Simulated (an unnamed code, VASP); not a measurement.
## NiMoIrPdW in VASP and in the unnamed code

```xyz
10
Lattice="2.7705 0.0000 0.0000 -1.3852 2.3993 0.0000 0.0000 0.0000 21.8812" Properties=species:S:1:pos:R:3 pbc="T T T"
Ni    0.0000    1.5995    0.9700
Ni    1.3852    0.7998   20.9101
Mo    1.3852    0.7998    7.4987
Mo    1.3852    0.7998   16.6997
Pd    0.0000    1.5995    9.7958
Pd    0.0000    1.5995   14.3810
Ir    0.0000    1.5995    5.2489
Ir    0.0000    1.5995   18.8288
W     1.3852    0.7998    2.9859
W     1.3852    0.7998   12.0872
```

Alike in both runs: task single point; functional PBE; k mesh 8 × 8 × 2; occupations fermi-dirac, width 0.05 eV; collinear spin.

|  | VASP | unnamed code |
| --- | --- | --- |
| version | VASP 6.6.1 | unnamed code |
| potentials or method | VASP PAW PBE potentials, release 64 (Ni, Mo_sv, Pd, Ir, W_sv), cutoff 520 eV | all-electron LAPW, scalar-relativistic |

VASP gave:

* gap on the k mesh at the Fermi level (eV): none
* pressure (GPa): 0.2
* traceless stress, the component that is largest in VASP (GPa): 0.31
* rms of the force components (eV/Å): 0.046
* net moment per atom (μB): 0.00

Estimate the unnamed code's values.

gap on the k mesh at the Fermi level (eV): none; pressure (GPa): 0.0; traceless stress, the component that is largest in VASP (GPa): 0.36; rms of the force components (eV/Å): 0.044; net moment per atom (μB): 0.00.

Atom by atom the forces differ by 0.007 eV/Å (rms over components). A gap of «none» marks a metal or a gap that the smearing closes. The unnamed code ran all-electron here, and VASP with PAW potentials.

Neither program's run includes spin-orbit coupling. Noted on the unnamed code's run: the k mesh is thin for a metal, which can move the energy by tens of meV per atom.

How long it took:

|  | VASP | unnamed code |
| --- | --- | --- |
| wall time | not given | 244 s |
| run on | 4 cores (one MPI rank each) | 8 threads |
| processor | AMD EPYC 9R45 (Zen 5) | Intel Xeon Platinum 8259CL (Skylake/Cascade Lake) |
| launch command | `mpirun -np 4 vasp_std > vasp.out` | `dft run input.yaml --threads 8 --pin off --max-ram 24576MiB --backend cpu --events-out ev --progress --plain --runs-dir out` |

Each run was timed once on a shared host, so it is rough. A time includes anything else that the run computed. The unnamed code was a development build. These times show the scale of the cost.
